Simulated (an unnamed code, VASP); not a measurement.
**Two plane-wave programs on AlC2**

File INCAR:

```
SYSTEM = AlC2
PREC = Accurate
ENCUT = 600
EDIFF = 1E-7
ISMEAR = 0
SIGMA = 0.1
LREAL = .FALSE.
LASPH = .TRUE.
NELM = 80
ALGO = Normal
ISIF = 3
LWAVE = .FALSE.
LCHARG = .FALSE.
GGA = PE
IBRION = 2
NSW = 90
EDIFFG = -0.04
```

KPOINTS

```
Automatic mesh
0
G
  8 8 8
  0 0 0
```

Contents of POSCAR:

```
AlC2
1.0
   -1.3642048210      1.3642048210      4.4387428058
    1.3642048210     -1.3642048210      4.4387428058
    1.3642048210      1.3642048210     -4.4387428058
Al C
1 2
Direct
    0.0000000000      0.0000000000      0.0000000000
    0.3400000000      0.3400000000      0.0000000000
    0.6600000000      0.6600000000      0.0000000000
```

Input for the unnamed code:

```yaml
crystal:
  lattice:
    - [-1.364204821, 1.364204821, 4.4387428058]
    - [1.364204821, -1.364204821, 4.4387428058]
    - [1.364204821, 1.364204821, -4.4387428058]
  atoms:
    - { symbol: Al, position: [0.0, 0.0, 0.0] }
    - { symbol: C, position: [0.34, 0.34, 0.0] }
    - { symbol: C, position: [0.66, 0.66, 0.0] }
basis:
  ecutwfc: 420
kpoints:
  mp_grid: { grid: [8, 8, 8] }
hamiltonian:
  xc: pbe
scf:
  occupations: { method: gaussian, width: 0.1 }
  lower_state_search: "off"
output:
  forces: true
  stress: true
  eigenvalues: true
relax:
  adjacent_minimum: "off"
  f_tol: 0.04
  max_steps: 70
  cell: { stress_tol: 0.4 }
```

Alike in both runs: task relaxation of cell and atoms; functional PBE; k mesh 8 × 8 × 8; occupations gaussian, width 0.1 eV; no spin polarisation.

```csv
,VASP,unnamed code
version,VASP 6.6.1,unnamed code
potentials or method,"VASP PAW PBE potentials, release 64 (Al, C)","scalar-relativistic, plane waves, PAW"
plane-wave cutoff (eV),600,420
valence electrons in the cell,11,11
```

The unnamed code gave:

* gap on the k mesh at the Fermi level, each at its own relaxed structure (eV): none
* relaxed volume (Å³/atom): 8.38
* relaxed length of the cell vector where the two differ most in proportion (Å): 4.051

**Question.** Which values does VASP return?

**Answer.** gap on the k mesh at the Fermi level, each at its own relaxed structure (eV): none; relaxed volume (Å³/atom): 9.49; relaxed length of the cell vector where the two differ most in proportion (Å): 3.512.

A gap of «none» marks a metal or a gap that the smearing closes. One of these differences is far larger than is usual between the two programs; its cause wasn't traced.

The k mesh is coarse, so the values compare programs but aren't converged.

How long it took:

- unnamed code: 35 s of wall time on 1 thread of an Arm Neoverse V1, started by `dft run input.yaml --threads 1 --pin off --max-ram 2560MiB --backend cpu --events-out ev --progress --plain --runs-dir out`.

Each run was timed once on a shared host, so it is rough. The unnamed code's time covers its whole relaxation, of 21 steps. The unnamed code was a development build.
